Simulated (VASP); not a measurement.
Wanted: the native input for a VASP 6.6.1 run.

* Task: relaxation of cell and atoms
* Functional: r2SCAN
* Potentials or basis: VASP PAW PBE potentials, release 64 (Al)
* Cutoff: 600 eV
* k mesh: 20 × 20 × 20
* Occupations: methfessel-paxton, width 0.1 eV
* Spin: no spin polarisation
* Dipole correction: no
* Further INCAR settings: ALGO = Normal; EDIFF = 1e-06; IBRION = 2; EDIFFG = -0.005; NSW = 80; ISIF = 3

Crystal: Al.

```xyz
1
Lattice="0.0000 2.0200 2.0200 2.0200 0.0000 2.0200 2.0200 2.0200 0.0000" Properties=species:S:1:pos:R:3 pbc="T T T"
Al    0.0000    0.0000    0.0000
```

One way to write it, as run:

POSCAR

```
Al
1.0
    0.0000000000      2.0200000000      2.0200000000
    2.0200000000      0.0000000000      2.0200000000
    2.0200000000      2.0200000000      0.0000000000
Al
1
Direct
    0.0000000000      0.0000000000      0.0000000000
```

INCAR.step1

```
SYSTEM = Al
PREC = Accurate ; ENCUT = 600
ISMEAR = 1 ; SIGMA = 0.1
LREAL = .False. ; LASPH = .True.
NELM = 100 ; GGA = PE
ALGO = Normal ; EDIFF = 1E-4
LWAVE = .True. ; LCHARG = .False.
```

INCAR.step2

```
SYSTEM = Al
PREC = Accurate ; ENCUT = 600
EDIFF = 1E-6 ; ISMEAR = 1
SIGMA = 0.1 ; LREAL = .False.
LASPH = .True. ; NELM = 100
ALGO = Normal ; ISIF = 3
LWAVE = .False. ; LCHARG = .False.
METAGGA = R2SCAN ; LMIXTAU = .True.
IBRION = 2 ; NSW = 80
EDIFFG = -0.005 ; ISTART = 1
```

KPOINTS

```
regular mesh
0
Gamma
  20 20 20
  0 0 0
```

Potentials or basis: VASP PAW PBE potentials, release 64 (Al).

Command:

```console
$ cat potpaw_PBE.64/Al/POTCAR > POTCAR
$ cp INCAR.step1 INCAR
$ mpirun -np 1 vasp_std > vasp.out
$ cp INCAR.step2 INCAR
$ mpirun -np 1 vasp_std > vasp.out
```

Results of the run:

```yaml
Relaxed_volume: 15.83 Å³/atom
Relaxed_cell: a = 2.819 Å, b = 2.819 Å, c = 2.819 Å, α = 60.00°, β = 60.00°, γ = 60.00°
Space_group_after_relaxing_to_0.1_Å: Fm-3m (No. 225)
Energy_gained_by_relaxing: 7.3 meV/atom
Ionic_steps: 3
Pressure_after_relaxing: 0.0 GPa
Band_gap_on_the_k_mesh: zero (an odd number of electrons rules out a gap without spin polarisation)
```

Caveat: the PAW data sets were made with another functional, which shifts forces and pressure a little.

It took 2.2 min on 1 thread of AMD EPYC 9R45 (Zen 5) (shared host), peak memory 0.12 GiB.
